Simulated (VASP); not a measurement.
# CdS (P6_3mc) in VASP: notebook, part 2 of 2

VASP 6.6.1. The steps go on from the part before.

## 5. Single point, PBE

File INCAR:

```
SYSTEM = CdS
  ALGO = Normal
  EDIFF = 1E-6
  ENCUT = 500
  GGA = PE
  GGA_COMPAT = .False.
  ISIF = 2
  ISMEAR = 0
  LASPH = .True.
  LCHARG = .False.
  LREAL = .False.
  LWAVE = .False.
  NBANDS = 26
  NELM = 120
  PREC = Accurate
  SIGMA = 0.05
```

File KPOINTS:

```
k-points
0
Gamma
  6 6 4
  0 0 0
```

File POSCAR:

```
CdS
1.0
    4.1085000000      0.0000000000      0.0000000000
   -2.0542500000      3.5580699000      0.0000000000
    0.0000000000      0.0000000000      6.8737883889
Cd S
2 2
Direct
    0.3333333333      0.6666666667      0.0000000000
    0.6666666667      0.3333333333      0.5000000000
    0.3333333333      0.6666666667      0.3750000000
    0.6666666667      0.3333333333      0.8750000000
```

Potentials or basis: VASP PAW PBE potentials, release 64 (Cd, S).

Run with:

```sh
> cat potpaw_PBE.64/Cd/POTCAR potpaw_PBE.64/S/POTCAR > POTCAR
> mpirun -np 1 vasp_std > vasp.out
```

OUTCAR:

```text
SYSTEM = CdS
   EDIFF = 1E-6
   ENCUT = 500
   GGA = PE
   ISIF = 2
   ISMEAR = 0
   LASPH = .True.
   LREAL = .False.
   NELM = 120
   PREC = Accurate

 ion  position               nearest neighbor table
   1  0.333  0.667  0.000-   4 2.52   4 2.52   4 2.52   3 2.58
   2  0.667  0.333  0.500-   3 2.52   3 2.52   3 2.52   4 2.58
   3  0.333  0.667  0.375-   2 2.52   2 2.52   2 2.52   1 2.58
   4  0.667  0.333  0.875-   1 2.52   1 2.52   1 2.52   2 2.58

  LATTYP: Found a hexagonal cell.
 ALAT       =     4.1085000000
 C/A-ratio  =     1.6730652036

  Lattice vectors:

 A1 = (   4.1085000000,   0.0000000000,   0.0000000000)
 A2 = (  -2.0542500000,   3.5580699000,   0.0000000000)
 A3 = (   0.0000000000,   0.0000000000,   6.8737883889)

Analysis of symmetry for initial positions (statically):
=====================================================================
 Subroutine PRICEL returns:
 Original cell was already a primitive cell.

 Routine SETGRP: Setting up the symmetry group for a
 hexagonal supercell.

 Subroutine GETGRP returns: Found 12 space group operations
 (whereof  6 operations were pure point group operations)
 out of a pool of 24 trial point group operations.

The static configuration has the point symmetry C_3v.
 The point group associated with its full space group is C_6v.

Analysis of symmetry for dynamics (positions and initial velocities):
=====================================================================
 Subroutine PRICEL returns:
 Original cell was already a primitive cell.

 Routine SETGRP: Setting up the symmetry group for a
 hexagonal supercell.

 Subroutine GETGRP returns: Found 12 space group operations
[... 116 lines left out ...]
   NUPDOWN=      -1.0000    fix difference up-down
   EMIN   =  10.00;   EMAX   =-10.00  energy-range for DOS
   EFERMI =   0.00;   METHOD = LEGACY
   ISMEAR =     0;   SIGMA  =   0.05  broadening in eV -4-tet -1-fermi 0-gaus
   EFERMI_NEDOS =   21; number of points for ismear=-14 and -15
   IALGO  =     38    algorithm
   IMIX   =      4    mixing-type and parameters
     AMIX     =   0.40;   BMIX     =  1.00
     AMIX_MAG =   1.60;   BMIX_MAG =  1.00
  volume/ion in A,a.u.               =      25.12       169.52
  Fermi-wavevector in a.u.,A,eV,Ry     =   1.162727  2.197235 18.394174  1.351934
  Thomas-Fermi vector in A             =   2.299285
   LORBIT       =      0    0 simple, 1 ext, 2 COOP (PROOUT), +10 PAW based schemes
   GGA     = PE    functional components
   LHFCALC =     F    Hartree Fock is set to
   AEXX    =    0.0000 exact exchange contribution
   IVDW    =     0    specifies the selected vdW correction
   LEPSILON=     F    determine dielectric tensor
   LRPA    =     F    only Hartree local field effects (RPA)
 non-spin polarized calculation
 Gauss-broadening in eV      SIGMA  =   0.05
  energy-cutoff  :      500.00
  volume of cell :      100.48
 maximum number of plane-waves:      2579
 NGX is ok and might be reduce to    30

 number of electron      35.9999993 magnetization

 Free energy of the ion-electron system (eV)
  ---------------------------------------------------
  ext. energy  EPLUGINS =         0.00000000
  ---------------------------------------------------
  free energy    TOTEN  =       -12.25360715 eV

  energy without entropy =      -12.25360715  energy(sigma->0) =      -12.25360715

 E-fermi :   1.5089     XC(G=0):  -9.0863

 val. band max:        1.2373860873   @ k =   0.0000   0.0000   0.0000
 cond. band min:       2.3901416859   @ k =   0.0000   0.0000   0.0000
 fundamental gap:      1.1527555986
 Fermi energy:         1.5088954589

 k-point     1 :       0.0000    0.0000    0.0000
  band No.  band energies     occupation
      1     -11.0908      2.00000
      2     -10.6931      2.00000
      3      -6.4628      2.00000
      4      -6.4628      2.00000
      5      -6.4494      2.00000
      6      -6.3873      2.00000
[... 598 lines left out ...]
     25      10.5558      0.00000
     26      10.5558      0.00000

------------------------ aborting loop because EDIFF is reached ----------------------------------------

  FORCE on cell =-STRESS in cart. coord.  units (eV):
  Direction    XX          YY          ZZ          XY          YZ          ZX
  --------------------------------------------------------------------------------------
  -------------------------------------------------------------------------------------
  Total        2.0550111      2.0550163      0.4900631      0.0000000     -0.0000000      0.0000000
  in kB       32.7665581     32.7666416      7.8139148      0.0000000     -0.0000000      0.0000000
  external PRESSURE =      24.4490382 kB  Pullay stress =       0.0000000 kB

 VOLUME and BASIS-vectors are now :
 -----------------------------------------------------------------------------
  energy-cutoff  :      500.00
  volume of cell :      100.48
      direct lattice vectors                 reciprocal lattice vectors
     4.108500000  0.000000000  0.000000000     0.243397834  0.140525626  0.000000000
    -2.054250000  3.558069900  0.000000000     0.000000000  0.281051252  0.000000000
     0.000000000  0.000000000  6.873788389     0.000000000  0.000000000  0.145480184

 POSITION                                       TOTAL-FORCE (eV/Angst)
 -----------------------------------------------------------------------------------
     -0.00000      2.37205      0.00000         0.000000      0.000000      0.157107
      2.05425      1.18602      3.43689        -0.000000      0.000000      0.157107
     -0.00000      2.37205      2.57767        -0.000000     -0.000000     -0.157107
      2.05425      1.18602      6.01456        -0.000000      0.000000     -0.157107
 -----------------------------------------------------------------------------------
    total drift:                               -0.000000      0.000000      0.000167

  FREE ENERGIE OF THE ION-ELECTRON SYSTEM (eV)
  ---------------------------------------------------
  free  energy   TOTEN  =       -12.2536071502 eV

  energy  without entropy=      -12.2536071502  energy(sigma->0) =      -12.25360715
```

stdout:

```text
POSCAR found type information on POSCAR CdS
 POSCAR found :  2 types and       4 ions
 scaLAPACK will be used
 LDA part: xc-table for (Slater+PW92), standard interpolation
 POSCAR, INCAR and KPOINTS ok, starting setup
 FFT: planning ... GRIDC
 FFT: planning ... GRID_SOFT
 FFT: planning ... GRID
 WAVECAR not read
 entering main loop
```

Run time: 45 s. Hardware: 1 thread of Intel Xeon 8481C, shared host; peak memory 0.22 GiB.

What came out:

```yaml
Free_energy: -12.2536 eV
Pressure: 2.4 GPa
Largest_force: 0.157 eV/Å
Band_gap_on_the_k_mesh: 1.15 eV
```

Forces on the atoms (eV/Å):
```
Cd   0.000  0.000  0.157
Cd   0.000  0.000  0.157
S    0.000  0.000 -0.157
S    0.000  0.000 -0.157
```

Levels at points of the mesh, in eV from the valence-band top:
| k point | band 16 | band 17 | band 18 | band 19 | band 20 | band 21 |
| --- | --- | --- | --- | --- | --- | --- |
| (0.00, 0.00, 0.00) | -0.13 | 0.00 | 0.00 | 1.15 | 2.91 | 6.50 |
| (0.50, 0.00, 0.00) | -1.80 | -1.31 | -0.77 | 3.64 | 3.96 | 4.98 |
| (0.00, 0.00, 0.50) | -0.36 | -0.36 | -0.36 | 2.85 | 2.85 | 6.05 |
| (0.50, 0.00, 0.50) | -1.41 | -1.32 | -1.32 | 3.40 | 3.40 | 5.33 |

PBE gaps usually lie below the measured ones, often by a third to a half.

## 6. Summary

| cell | gap on the mesh (eV) | pressure (GPa) | largest force (eV/Å) |
| --- | --- | --- | --- |
| a = 4.150, b = 4.150, c = 6.737 Å, angles 90.0, 90.0, 120.0°, 4 atoms | 1.20 | 2.4 | 0.07 |
| a = 4.233, b = 4.233, c = 6.475 Å, angles 90.0, 90.0, 120.0°, 4 atoms | 1.20 | 2.9 | 0.67 |
| a = 4.067, b = 4.067, c = 7.015 Å, angles 90.0, 90.0, 120.0°, 4 atoms | 1.10 | 2.7 | 0.34 |
| a = 4.109, b = 4.109, c = 6.874 Å, angles 90.0, 90.0, 120.0°, 4 atoms | 1.15 | 2.4 | 0.16 |

Alike in all rows: task single point; level PBE; potentials or basis VASP PAW PBE potentials, release 64 (Cd, S); no spin polarisation; k mesh 6 × 6 × 4; cutoff (eV) 500; smearing gaussian 0.05 eV.

Caveats: the stress differs along the axes, from 0 to 8 GPa (at least some runs); the stress differs along the axes, from -1 to 4 GPa (at least some runs).

Absolute energies hang on the potentials; compare differences alone.
